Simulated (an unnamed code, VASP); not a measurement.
**One calculation of PtS2, two programs**

```
CELL_PARAMETERS angstrom
3.58212 0.00000 0.00000
-1.79106 3.10221 0.00000
0.00000 0.00000 23.54000
ATOMIC_POSITIONS crystal
S 0.66667 0.33333 0.58408
S 0.33333 0.66667 0.68741
Pt 0.00000 0.00000 0.63566
```

Alike in both runs: task single point; functional PBE; dispersion D4; k mesh 12 × 12 × 1; occupations gaussian, width 0.04 eV; no spin polarisation.

|  | VASP | unnamed code |
| --- | --- | --- |
| version | VASP 6.6.1 | unnamed code |
| potentials or method | VASP PAW PBE potentials, release 64 (S, Pt) | scalar-relativistic, plane waves, PAW |
| plane-wave cutoff (eV) | 400 | 420 |
| valence electrons in the cell | 22 | 30 |

|  | VASP | unnamed code | unnamed code less VASP |
| --- | --- | --- | --- |
| gap on the k mesh at the Fermi level (eV) | 1.76 | 1.75 | -0.006 |
| least direct gap on the mesh (eV) | 1.90 | 1.89 | -0.007 |
| rms of the force components (eV/Å) | 0.021 | 0.017 | -0.0046 |

VASP's potentials hold 22 valence electrons a cell and the unnamed code's 30, so a difference there can come from the potentials and not from the codes.

Neither program's run includes spin-orbit coupling.

How long it took:

- unnamed code: 8 s of wall time on 2 threads of an Arm Neoverse V2, started by `dft run input.yaml --threads 2 --pin off --max-ram 5120MiB --backend cpu --events-out ev --progress --plain --runs-dir out`.

Each time is that of a single run on a shared host, so it is rough. A time includes anything else that the run computed. The unnamed code was a development build. These times show the scale of the cost.
